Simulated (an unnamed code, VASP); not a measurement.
One calculation of MgSe, two programs

The input INCAR:

```
PREC = Accurate ; ENCUT = 600
EDIFF = 1E-6 ; ISMEAR = -1
SIGMA = 0.02 ; LREAL = False
LASPH = True ; NELM = 120
ALGO = Normal ; ISIF = 2
LWAVE = False ; LCHARG = False
GGA = PE ; NBANDS = 11
GGA_COMPAT = False
```

KPOINTS

```
regular mesh
0
Gamma
  11 11 11
```

The input POSCAR:

```
MgSe
1.0
    0.0000000000      2.7255000000      2.7255000000
    2.7255000000      0.0000000000      2.7255000000
    2.7255000000      2.7255000000      0.0000000000
Mg Se
1 1
Direct
    0.0000000000      0.0000000000      0.0000000000
    0.5000000000      0.5000000000      0.5000000000
```

Input for the unnamed code:

```yaml
crystal:
  lattice:
    - [0.0, 2.7255, 2.7255]
    - [2.7255, 0.0, 2.7255]
    - [2.7255, 2.7255, 0.0]
  atoms:
    - { symbol: Mg, position: [0.0, 0.0, 0.0] }
    - { symbol: Se, position: [0.5, 0.5, 0.5] }
kpoints:
  mp_grid: { grid: [11, 11, 11] }
scf:
  occupations: { method: fermi_dirac, width: 0.02 }
hamiltonian:
  xc: pbe
  pseudopotentials: { kind: all_electron, lapw: { basis_error: 0.0005 } }
output:
  forces: true
  stress: true
  eigenvalues: true
```

Alike in both runs: task single point; functional PBE; k mesh 11 × 11 × 11; occupations fermi-dirac, width 0.02 eV; no spin polarisation.

|  | VASP | unnamed code |
| --- | --- | --- |
| version | VASP 6.6.1 | unnamed code |
| potentials or method | VASP PAW PBE potentials, release 64 (Mg, Se), cutoff 600 eV | all-electron LAPW, scalar-relativistic |

|  | VASP | unnamed code | unnamed code less VASP |
| --- | --- | --- | --- |
| gap on the k mesh at the Fermi level (eV) | 1.89 | 1.91 | +0.018 |
| pressure (GPa) | 1.9 | 2.0 | +0.12 |

The unnamed code ran all-electron here, and VASP with PAW potentials.
